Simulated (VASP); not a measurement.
Here is a VASP 6.6.1 calculation.

Contents of POSCAR:

```
WC
1.0
    2.9257489053      0.0000000000      0.0000000000
   -1.4628744527      2.5337728771      0.0000000000
    0.0000000000      0.0000000000      2.8553859779
W C
1 1
Direct
    0.0000000000      0.0000000000      0.0000000000
    0.6666666667      0.3333333333      0.5000000000
```

Contents of INCAR.step1:

```
PREC = Accurate
ENCUT = 1430
ISMEAR = -1
SIGMA = 0.05
LREAL = F
LASPH = T
NELM = 120
NBANDS = 16
GGA = PE
ALGO = Normal
EDIFF = 1E-5
LWAVE = T
LCHARG = F
GGA_COMPAT = F
```

File INCAR.step2:

```
PREC = Accurate
ENCUT = 1430
EDIFF = 1E-6
ISMEAR = -1
SIGMA = 0.05
LREAL = F
LASPH = T
NELM = 120
ALGO = Normal
ISIF = 2
LWAVE = F
LCHARG = F
METAGGA = R2SCAN
LMIXTAU = T
NBANDS = 16
ISTART = 1
GGA_COMPAT = F
```

Contents of KPOINTS:

```
regular mesh
0
Gamma
  10 10 9
```

Potentials or basis: VASP PAW PBE potentials, release 64 (W_sv, C_h).

Run with:

```bash
$ cat potpaw_PBE.64/W_sv/POTCAR potpaw_PBE.64/C_h/POTCAR > POTCAR
$ cp INCAR.step1 INCAR
$ mpirun -np 1 vasp_std > vasp.out
$ cp INCAR.step2 INCAR
$ mpirun -np 1 vasp_std > vasp.out
```

Q: What does it give for the band gap on the k mesh?

A: Zero (bands 9 and 10 overlap by 1.19 eV).

Q: What does it give for the pressure?

A: -4.7 GPa.

Stress tensor (GPa, compression positive):
```
-3.76  0.00  0.00
 0.00 -3.76  0.00
 0.00  0.00 -6.73
```

Caveat: the cell stands under tension; the PAW data sets were made with another functional, which shifts forces and pressure a little; spin-orbit coupling is left out, which moves the levels of the heavy elements.

The r2SCAN single point behind this (2 atoms in its input) needed 1.8 min of wall time on one MPI rank of Intel Xeon 6975P-C (Granite Rapids). The host was shared with other jobs.
